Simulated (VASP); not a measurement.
Crystal: Mg3CdS4.

```
Mg Cd S
1.0
     5.28918   -0.07135   -0.03387
    -0.07135    5.35832   -0.11332
    -0.03387   -0.11332    5.23351
Mg Cd S
3 1 4
Direct
  0.49758 0.99616 0.50556
  0.50767 0.49706 0.99771
  0.99615 0.49553 0.49250
  0.99184 0.00520 0.99951
  0.00058 0.49927 0.98920
  0.49532 0.51264 0.50614
  0.00625 0.99344 0.49891
  0.50462 0.00070 0.01048
```

* Program: VASP 6.6.1
* Task: relaxation of cell and atoms
* Functional: PBE
* Potentials or basis: VASP PAW PBE potentials, release 64 (Mg, Cd, S)
* Cutoff: 600 eV
* k mesh: 4 × 4 × 4
* Occupations: gaussian, width 0.1 eV
* Spin: no spin polarisation

At the start: pressure 1.0 GPa; volume 18.53 Å³/atom.

Problem. Where does the relaxation end?

Solution. Over 12 steps the energy falls by 15.2 meV/atom and the volume is 18.73 Å³/atom (+1.1 %); space group Pm-3m (No. 221, to 0.05 Å).

The path:
```csv
step,energy change (eV),largest force (eV/Å),pressure (GPa),volume (Å³)
1,0.0000,0.4361,1.05,148.22
2,-0.0764,0.3102,-0.39,150.81
3,-0.0924,0.2269,-1.31,152.69
4,-0.1131,0.1272,0.04,149.78
5,-0.1131,0.1258,0.06,149.74
6,-0.1168,0.0757,0.09,149.69
7,-0.1195,0.0625,0.13,149.60
8,-0.1204,0.0504,-0.13,150.13
9,-0.1204,0.0474,-0.20,150.27
10,-0.1211,0.0377,-0.14,150.14
11,-0.1217,0.0308,0.00,149.86
12,-0.1219,0.0225,0.02,149.83
```

Final structure:
```yaml
crystal:
  lattice:
    - [5.31154, 0.00035, -0.00062]
    - [0.00045, 5.31129, 0.00220]
    - [-0.00054, 0.00195, 5.31108]
  atoms:
    - { symbol: Mg, position: [0.49948, 0.99978, 0.50246] }
    - { symbol: Mg, position: [0.50019, 0.50104, 0.00039] }
    - { symbol: Mg, position: [0.00051, 0.49980, 0.49787] }
    - { symbol: Cd, position: [0.00018, 0.00051, 0.99970] }
    - { symbol: S, position: [0.00061, 0.50005, 0.99890] }
    - { symbol: S, position: [0.49992, 0.49953, 0.50016] }
    - { symbol: S, position: [0.99938, 0.99958, 0.49962] }
    - { symbol: S, position: [0.49972, 0.99971, 0.00089] }
```

Run time: the PBE cell relaxation behind this (8 atoms in its input) took 11 min of wall time on one MPI rank of AMD EPYC 9R45 (Zen 5). Launch command: `mpirun -np 1 vasp_std > vasp.out`. The host was shared with other jobs, which can slow a run.
